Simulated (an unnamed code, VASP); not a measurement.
## One calculation of CdH2, two programs

```
Cd H
1.0
     3.29550    0.00000    0.00000
     0.00000    3.29550    0.00000
     0.00000    0.00000    4.21289
Cd H
1 2
Direct
  0.00000 0.00000 0.50000
  0.50000 0.50000 0.50000
  0.00000 0.00000 0.00000
```

Alike in both runs: task relaxation of cell and atoms; functional PBE; k mesh 6 × 6 × 4; occupations gaussian, width 0.1 eV; no spin polarisation.

|  | VASP | unnamed code |
| --- | --- | --- |
| version | VASP 6.6.1 | unnamed code |
| potentials or method | VASP PAW PBE potentials, release 64 (Cd, H), cutoff 600 eV | scalar-relativistic, plane waves, PAW |
| valence electrons in the cell | 14 | 22 |

The unnamed code gave:

| Quantity | Value |
| --- | --- |
| gap on the k mesh at the Fermi level, each at its own relaxed structure (eV) | none |
| relaxed volume (Å³/atom) | 12.38 |
| relaxed cell length with the largest relative difference (Å) | 3.163 |

Problem. What did VASP give for the same quantities?

Solution. gap on the k mesh at the Fermi level, each at its own relaxed structure (eV): none; relaxed volume (Å³/atom): 12.49; relaxed cell length with the largest relative difference (Å): 3.175.

A gap of «none» marks a metal or a gap that the smearing closes. VASP's potentials hold 14 valence electrons a cell and the unnamed code's 22, so a difference there can come from the potentials and not from the codes.

The k mesh is coarse, so the values compare programs but aren't converged. Noted on VASP's run: the volume moved by over 15 %.

Cost of the runs:

|  | VASP | unnamed code |
| --- | --- | --- |
| wall time | not given | 6.3 s |
| run on | 1 core | 1 thread |
| processor | AMD EPYC 7R13 | Arm Neoverse V2 |
| launch command | `mpirun -np 1 vasp_std > vasp.out` | `dft run input.yaml --threads 1 --pin off --max-ram 2048MiB --backend cpu --events-out ev --progress --plain --runs-dir out` |

Each run was timed once on a host shared with other jobs, which can slow it. The unnamed code's time covers its whole relaxation, of 6 steps. The unnamed code was a development build.
